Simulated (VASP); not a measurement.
# WS2 in VASP: single point with LDA

Aim: the single point of WS2 with LDA.

Program: VASP 6.6.1. These are calculated values, not measurements. Logs are shortened: lines on timing, memory, paths and dates and some standing lists are left out, and cuts for length are marked.

### Step 1. The cell of the first run

The cell holds a sheet with vacuum, 3 atoms: a = 3.126 Å, b = 3.126 Å, c = 30.080 Å, α = 90.00°, β = 90.00°, γ = 120.00°.

### Step 2. Single point, LDA

Contents of INCAR:

```
SYSTEM = WS2
PREC = Accurate
ENCUT = 400
EDIFF = 1E-6
ISMEAR = 0
SIGMA = 0.03
LREAL = .FALSE.
LASPH = .TRUE.
NELM = 120
ALGO = Normal
ISIF = 2
LWAVE = .FALSE.
LCHARG = .FALSE.
LDIPOL = .TRUE.
IDIPOL = 3
DIPOL = 0.5 0.5 0.285
NBANDS = 20
GGA_COMPAT = .FALSE.
NELMDL = -8
```

Contents of KPOINTS:

```
regular mesh
0
G
  12 12 1
  0 0 0
```

Contents of POSCAR:

```
WS2
1.0
    3.1258067499      0.0000000000      0.0000000000
   -1.5629033749      2.7070280527      0.0000000000
    0.0000000000      0.0000000000     30.0800000023
S W
2 1
Direct
    0.6666666667      0.3333333333      0.2330324662
    0.6666666667      0.3333333333      0.3367813636
    0.3333333333      0.6666666667      0.2849069149
```

Potentials or basis: VASP PAW LDA potentials, release 64 (S, W_sv).

The run is started by

```console
$ cat potpaw_LDA.64/S/POTCAR potpaw_LDA.64/W_sv/POTCAR > POTCAR
$ mpirun -np 1 vasp_std > vasp.out
```

OUTCAR:

```text
SYSTEM = WS2
   PREC = Accurate
   ENCUT = 400
   EDIFF = 1E-6
   ISMEAR = 0
   LREAL = .FALSE.
   LASPH = .TRUE.
   NELM = 120
   ISIF = 2
   NELMDL = -8

 ion  position               nearest neighbor table
   1  0.667  0.333  0.233-   3 2.39   3 2.39   3 2.39
   2  0.667  0.333  0.337-   3 2.39   3 2.39   3 2.39
   3  0.333  0.667  0.285-   1 2.39   2 2.39   1 2.39   2 2.39   1 2.39   2 2.39

  LATTYP: Found a hexagonal cell.
 ALAT       =     3.1258067499
 C/A-ratio  =     9.6231156975

  Lattice vectors:

 A1 = (   3.1258067499,   0.0000000000,   0.0000000000)
 A2 = (  -1.5629033749,   2.7070280527,   0.0000000000)
 A3 = (   0.0000000000,   0.0000000000,  30.0800000023)

Analysis of symmetry for initial positions (statically):
=====================================================================
 Subroutine PRICEL returns:
 Original cell was already a primitive cell.

 Routine SETGRP: Setting up the symmetry group for a
 hexagonal supercell.

 Subroutine GETGRP returns: Found 12 space group operations
 (whereof  6 operations were pure point group operations)
 out of a pool of 24 trial point group operations.

The static configuration has the point symmetry C_3v.
 The point group associated with its full space group is D_3h.

Analysis of symmetry for dynamics (positions and initial velocities):
=====================================================================
 Subroutine PRICEL returns:
 Original cell was already a primitive cell.

 Routine SETGRP: Setting up the symmetry group for a
 hexagonal supercell.

 Subroutine GETGRP returns: Found 12 space group operations
 (whereof  6 operations were pure point group operations)
 out of a pool of 24 trial point group operations.

The dynamic configuration has the point symmetry C_3v.
 The point group associated with its full space group is D_3h.

 Subroutine INISYM returns: Found 12 space group operations
 (whereof  6 operations are pure point group operations),
 and found     1 'primitive' translations

----------------------------------------------------------------------------------------

                                     Primitive cell

  volume of cell :     254.5263

  direct lattice vectors                    reciprocal lattice vectors
     3.125806750  0.000000000  0.000000000     0.319917410  0.184704403  0.000000000
    -1.562903375  2.707028053  0.000000000     0.000000000  0.369408806  0.000000000
     0.000000000  0.000000000 30.080000002     0.000000000  0.000000000  0.033244681

  length of vectors
     3.125806750  3.125806750 30.080000002     0.369408806  0.369408806  0.033244681

  position of ions in fractional coordinates (direct lattice)
     0.666666667  0.333333333  0.233032466
     0.666666667  0.333333333  0.336781364
     0.333333333  0.666666667  0.284906915

  ion indices of the primitive-cell ions
   primitive index   ion index
                 1           1
                 2           2
                 3           3

----------------------------------------------------------------------------------------

 KPOINTS: regular mesh

Automatic generation of k-mesh.
 Grid dimensions read from file:
 generate k-points for:   12   12    1

 Generating k-lattice:

  Cartesian coordinates                     Fractional coordinates (reciprocal lattice)
     0.026659784  0.015392034  0.000000000     0.083333333  0.000000000  0.000000000
     0.000000000  0.030784067  0.000000000     0.000000000  0.083333333  0.000000000
     0.000000000  0.000000000  0.033244681     0.000000000  0.000000000  1.000000000

  Length of vectors
     0.030784067  0.030784067  0.033244681

  Shift w.r.t. Gamma in fractional coordinates (k-lattice)
     0.000000000  0.000000000  0.000000000

 Subroutine IBZKPT returns following result:
 ===========================================

 Found     19 irreducible k-points:

 Following reciprocal coordinates:
            Coordinates               Weight
  0.000000  0.000000  0.000000      1.000000
  0.083333  0.000000  0.000000      6.000000
  0.166667  0.000000  0.000000      6.000000
  0.250000  0.000000  0.000000      6.000000
  0.333333  0.000000  0.000000      6.000000
  0.416667  0.000000  0.000000      6.000000
[... 11 lines left out ...]
  0.333333  0.250000  0.000000     12.000000
  0.333333  0.333333  0.000000      2.000000
   k-points           NKPTS =     19   k-points in BZ     NKDIM =     19   number of bands    NBANDS=     20
   number of dos      NEDOS =    301   number of ions     NIONS =      3
   total plane-waves  NPLWV =  78400
   dimension x,y,z NGX =    20 NGY =   20 NGZ =  196
   dimension x,y,z NGXF=    40 NGYF=   40 NGZF=  392
   ions per type =               2   1
   NGX,Y,Z   is equivalent  to a cutoff of  10.64, 10.64, 10.83 a.u.
   NGXF,Y,Z  is equivalent  to a cutoff of  21.27, 21.27, 21.67 a.u.
 SYSTEM =  WS2
   PREC   = accura    normal or accurate (medium, high low for compatibility)
   ISTART =      0    job   : 0-new  1-cont  2-samecut
   ICHARG =      2    charge: 1-file 2-atom 10-const
   ISPIN  =      1    spin polarized calculation?
   LNONCOLLINEAR =      F non collinear calculations
   LSORBIT =      F    spin-orbit coupling
   LASPH  =      T    aspherical Exc in radial PAW
   ENCUT  =  400.0 eV  29.40 Ry    5.42 a.u.   5.10  5.10 49.05*2*pi/ulx,y,z
   NELM   =    120;   NELMIN=  2; NELMDL= -8     # of ELM steps
   EDIFF  = 0.1E-05   stopping-criterion for ELM
   LREAL  =      F    real-space projection
   EDIFFG = 0.1E-04   stopping-criterion for IOM
   NSW    =      0    number of steps for IOM
   IBRION =     -1    ionic relax: 0-MD 1-quasi-New 2-CG
   NFREE  =      0    steps in history (QN), initial steepest desc. (CG)
   ISIF   =      2    stress and relaxation
   ISYM   =      2    0-nonsym 1-usesym 2-fastsym
   POTIM  = 0.5000    time-step for ionic-motion
   TEBEG  =    0.0;   TEEND  =   0.0 temperature during run
   PSTRESS=    0.0 pullay stress
   NELECT =      26.0000    total number of electrons
   NUPDOWN=      -1.0000    fix difference up-down
   EMIN   =  10.00;   EMAX   =-10.00  energy-range for DOS
   EFERMI =   0.00;   METHOD = LEGACY
   ISMEAR =     0;   SIGMA  =   0.03  broadening in eV -4-tet -1-fermi 0-gaus
   EFERMI_NEDOS =   21; number of points for ismear=-14 and -15
   IALGO  =     38    algorithm
   IMIX   =      4    mixing-type and parameters
     AMIX     =   0.40;   BMIX     =  1.00
     AMIX_MAG =   1.60;   BMIX_MAG =  1.00
  volume/ion in A,a.u.               =      84.84       572.54
  Fermi-wavevector in a.u.,A,eV,Ry     =   0.765282  1.446174  7.968349  0.585657
  Thomas-Fermi vector in A             =   1.865369
   LORBIT       =      0    0 simple, 1 ext, 2 COOP (PROOUT), +10 PAW based schemes
   GGA     = CA    functional components
   LHFCALC =     F    Hartree Fock is set to
   AEXX    =    0.0000 exact exchange contribution
   IVDW    =     0    specifies the selected vdW correction
   LEPSILON=     F    determine dielectric tensor
   LRPA    =     F    only Hartree local field effects (RPA)
 non-spin polarized calculation
 Gauss-broadening in eV      SIGMA  =   0.03
  energy-cutoff  :      400.00
  volume of cell :      254.53
 maximum number of plane-waves:      4655
   NGX = 11   NGY = 11   NGZ = 99

 dipolmoment           0.000000      0.000000     -0.000022 electrons x Angstroem

 number of electron      26.0000003 magnetization

 dipolmoment           0.000000      0.000000      0.000011 electrons x Angstroem

 Free energy of the ion-electron system (eV)
  ---------------------------------------------------
  ext. energy  EPLUGINS =         0.00000000
  ---------------------------------------------------
  free energy    TOTEN  =       -26.15117565 eV

  energy without entropy =      -26.15117565  energy(sigma->0) =      -26.15117565

 E-fermi :  -3.1277     XC(G=0):  -2.6902

 val. band max:       -3.3023333544   @ k =   0.3333   0.3333   0.0000
 cond. band min:      -1.3054243132   @ k =   0.3333   0.3333   0.0000
 fundamental gap:      1.9969090412
 Fermi energy:        -3.1276732132

 k-point     1 :       0.0000    0.0000    0.0000
  band No.  band energies     occupation
      1     -76.7456      2.00000
      2     -41.3095      2.00000
      3     -41.0861      2.00000
      4     -41.0861      2.00000
      5     -18.2041      2.00000
      6     -16.4650      2.00000
[... 12 lines left out ...]
     19       2.2445      0.00000
     20       2.5232      0.00000

 k-point     2 :       0.0833    0.0000    0.0000
  band No.  band energies     occupation
      1     -76.7440      2.00000
      2     -41.3043      2.00000
      3     -41.1147      2.00000
      4     -41.0927      2.00000
      5     -18.0793      2.00000
      6     -16.4205      2.00000
[... 12 lines left out ...]
     19       2.3868      0.00000
     20       2.7765      0.00000

 k-point     3 :       0.1667    0.0000    0.0000
  band No.  band energies     occupation
      1     -76.7399      2.00000
      2     -41.2900      2.00000
      3     -41.1922      2.00000
      4     -41.1106      2.00000
      5     -17.7238      2.00000
      6     -16.2939      2.00000
[... 12 lines left out ...]
     19       2.7978      0.00000
     20       3.2308      0.00000

 k-point     4 :       0.2500    0.0000    0.0000
  band No.  band energies     occupation
      1     -76.7342      2.00000
      2     -41.2964      2.00000
      3     -41.2705      2.00000
      4     -41.1350      2.00000
      5     -17.1942      2.00000
      6     -16.1077      2.00000
[... 12 lines left out ...]
     19       3.4171      0.00000
     20       3.9218      0.00000

 k-point     5 :       0.3333    0.0000    0.0000
  band No.  band energies     occupation
      1     -76.7286      2.00000
      2     -41.3988      2.00000
      3     -41.2510      2.00000
      4     -41.1593      2.00000
      5     -16.5908      2.00000
      6     -15.9022      2.00000
[... 12 lines left out ...]
     19       3.9940      0.00000
     20       4.2504      0.00000

 k-point     6 :       0.4167    0.0000    0.0000
  band No.  band energies     occupation
      1     -76.7244      2.00000
      2     -41.4727      2.00000
      3     -41.2366      2.00000
      4     -41.1770      2.00000
      5     -16.0755      2.00000
      6     -15.7363      2.00000
[... 12 lines left out ...]
     19       4.2232      0.00000
     20       4.4648      0.00000

 k-point     7 :       0.5000    0.0000    0.0000
  band No.  band energies     occupation
      1     -76.7229      2.00000
      2     -41.4995      2.00000
      3     -41.2313      2.00000
      4     -41.1835      2.00000
      5     -15.8635      2.00000
      6     -15.6716      2.00000
[... 12 lines left out ...]
     19       4.3539      0.00000
     20       4.7114      0.00000
[... 162 lines left out ...]
 k-point    15 :       0.3333    0.1667    0.0000
  band No.  band energies     occupation
      1     -76.7229      2.00000
      2     -41.4481      2.00000
      3     -41.2373      2.00000
      4     -41.2313      2.00000
      5     -15.8891      2.00000
      6     -15.6468      2.00000
[... 12 lines left out ...]
     19       5.0945      0.00000
     20       5.2372      0.00000

 k-point    16 :       0.4167    0.1667    0.0000
  band No.  band energies     occupation
      1     -76.7216      2.00000
      2     -41.4659      2.00000
      3     -41.2486      2.00000
      4     -41.2268      2.00000
      5     -15.7018      2.00000
      6     -15.5832      2.00000
[... 12 lines left out ...]
     19       5.5362      0.00000
     20       5.9508      0.00000

 k-point    17 :       0.2500    0.2500    0.0000
  band No.  band energies     occupation
      1     -76.7229      2.00000
      2     -41.4236      2.00000
      3     -41.2626      2.00000
      4     -41.2314      2.00000
      5     -15.8975      2.00000
      6     -15.6385      2.00000
[... 12 lines left out ...]
     19       4.8981      0.00000
     20       5.2651      0.00000

 k-point    18 :       0.3333    0.2500    0.0000
  band No.  band energies     occupation
      1     -76.7208      2.00000
      2     -41.4284      2.00000
      3     -41.3042      2.00000
      4     -41.2242      2.00000
      5     -15.6082      2.00000
      6     -15.5285      2.00000
[... 12 lines left out ...]
     19       4.6134      0.00000
     20       5.8528      0.00000

 k-point    19 :       0.3333    0.3333    0.0000
  band No.  band energies     occupation
      1     -76.7200      2.00000
      2     -41.3956      2.00000
      3     -41.3545      2.00000
      4     -41.2215      2.00000
      5     -15.5025      2.00000
      6     -15.4807      2.00000
[... 12 lines left out ...]
     19       3.9635      0.00000
     20       6.0099      0.00000

------------------------ aborting loop because EDIFF is reached ----------------------------------------

 vacuum level on the upper side and lower side of the slab       (xc-potential included)        -0.007        -0.008

  FORCE on cell =-STRESS in cart. coord.  units (eV):
  Direction    XX          YY          ZZ          XY          YZ          ZX
  --------------------------------------------------------------------------------------
  -------------------------------------------------------------------------------------
  Total        0.1209683      0.1209683      0.1250801      0.0000000      0.0000000      0.0000000
  in kB        0.7614638      0.7614638      0.7873465      0.0000000      0.0000000      0.0000000
  external PRESSURE =       0.7700914 kB  Pullay stress =       0.0000000 kB

 VOLUME and BASIS-vectors are now :
 -----------------------------------------------------------------------------
  energy-cutoff  :      400.00
  volume of cell :      254.53
      direct lattice vectors                 reciprocal lattice vectors
     3.125806750  0.000000000  0.000000000     0.319917410  0.184704403  0.000000000
    -1.562903375  2.707028053  0.000000000     0.000000000  0.369408806  0.000000000
     0.000000000  0.000000000 30.080000002     0.000000000  0.000000000  0.033244681

 POSITION                                       TOTAL-FORCE (eV/Angst)
 -----------------------------------------------------------------------------------
      1.56290      0.90234      7.00962         0.000000      0.000000     -0.049007
      1.56290      0.90234     10.13038         0.000000      0.000000      0.049007
     -0.00000      1.80469      8.57000        -0.000000     -0.000000      0.000000
 -----------------------------------------------------------------------------------
    total drift:                                0.000001     -0.000000      0.000366

  FREE ENERGIE OF THE ION-ELECTRON SYSTEM (eV)
  ---------------------------------------------------
  free  energy   TOTEN  =       -26.1511756452 eV

  energy  without entropy=      -26.1511756452  energy(sigma->0) =      -26.15117565

 vacuum level on the upper side and lower side of the slab         2.625         2.625
```

Wall time 98 s (1 thread of Intel Xeon 8481C, shared host); peak memory 0.24 GiB.

Results:

```
Free energy            : -26.1512 eV
Largest force          : 0.049 eV/Å
Band gap on the k mesh : 2.00 eV
```

Forces in eV/Å, atoms in the order of the input:
```
S    0.000  0.000 -0.049
S    0.000  0.000  0.049
W    0.000  0.000  0.000
```

Caveat: spin-orbit coupling is left out, which moves the levels of the heavy elements.
